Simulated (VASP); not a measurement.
Input of a VASP 6.6.1 run:

Contents of INCAR:

```
PREC     = Accurate       # precision mode
ENCUT    = 520            # plane-wave cutoff, eV
EDIFF    = 1E-6           # SCF threshold, eV
ISMEAR   = -1             # smearing method
SIGMA    = 0.01           # smearing width, eV
LREAL    = F              # projectors in reciprocal space
LASPH    = T              # aspherical terms in the spheres
NELM     = 120            # most SCF steps
ALGO     = Normal         # electronic algorithm
ISIF     = 2              # what is computed and relaxed
LWAVE    = F              # write WAVECAR
LCHARG   = F              # write CHGCAR
GGA      = CA             # functional
NELECT   = 128.0        
NBANDS   = 84             # bands
GGA_COMPAT= F
```

Contents of KPOINTS:

```
Automatic mesh
0
Gamma
  1 1 1
  0.25 0.25 0.25
```

The input POSCAR:

```
AlSi8O16
1.0
    0.0000000000      5.0813926894      7.0944098913
    5.0813926894      0.0000000000      7.0944098913
    5.0813926894      5.0813926894      0.0000000000
Si O Al
8 16 1
Direct
    0.2395421012      0.2645638158      0.4600354330
    0.7142178170      0.7679297979      0.9633671296
    0.0786386595      0.6731212842      0.1115875654
    0.5721313320      0.1634265019      0.6337632344
    0.4319353502      0.8378530888      0.3877363359
    0.9091841929      0.3471341078      0.8890735188
    0.0113036421     -0.0027562513      0.2919292819
    0.5217597287      0.5013280456      0.7747126993
    0.0816622777      0.2501411418      0.6823671317
    0.5874981933      0.7293218335      0.1901469976
    0.5344770360      0.3396526870      0.7051437406
    1.0325480101      0.8392329885      0.2074555069
    0.4189459603      0.2663392082      0.4822501550
    0.8948784947      0.7982510111      0.9632588747
    0.2036424754      0.8608780710      0.4358352486
    0.6881115291      0.3870027245      0.9159735397
   -0.0128640815      0.1930110049      0.1142995716
    0.5330672098      0.6801050122      0.5896907398
    0.3570411085      0.0682003193      0.3563159792
    0.8699672845      0.5665512311      0.8583143670
    0.2515159172      0.6574206588      0.8772928967
    0.8436013471      0.0217170854      0.5316164295
    0.1153707733      0.4700452512      0.2790999154
    0.5619049910      0.9850154034      0.8216621615
    0.0514621302     -0.1663868136      0.7012954413
```

Potentials or basis: VASP PAW LDA potentials, release 64 (Si, O, Al).

Command:

```bash
$ cat potpaw_LDA.64/Si/POTCAR potpaw_LDA.64/O/POTCAR potpaw_LDA.64/Al/POTCAR > POTCAR
$ mpirun -np 1 vasp_std > vasp.out
```

What does it give for the largest force?

0.452 eV/Å.

Forces on the atoms (eV/Å):
```
Si  -0.077 -0.056  0.010
Si  -0.023 -0.010  0.027
Si   0.064 -0.039  0.026
Si   0.054  0.008  0.008
Si  -0.010  0.027 -0.001
Si   0.008  0.030 -0.009
Si  -0.054  0.021 -0.045
Si  -0.021 -0.047  0.011
O    0.152 -0.055  0.236
O    0.206 -0.108  0.296
O   -0.015  0.027  0.034
O   -0.038  0.025  0.054
O    0.050  0.179 -0.321
O   -0.228  0.088 -0.052
O    0.129 -0.057  0.055
O   -0.153 -0.185  0.313
O   -0.152 -0.170 -0.248
O   -0.038 -0.251 -0.373
O    0.161  0.141 -0.223
O    0.204  0.035 -0.255
O   -0.039 -0.026 -0.097
O   -0.030  0.022  0.012
O    0.015  0.170  0.222
O   -0.162  0.237  0.333
Al  -0.004 -0.003 -0.010
```

Caveat: the cell carries a net charge on a neutralising background, which shifts energy and pressure.

The LDA single point behind this (25 atoms in its input) took 4.9 min (wall time) on one MPI rank of Intel Xeon (Emerald Rapids). The host was shared, so the time is rough.
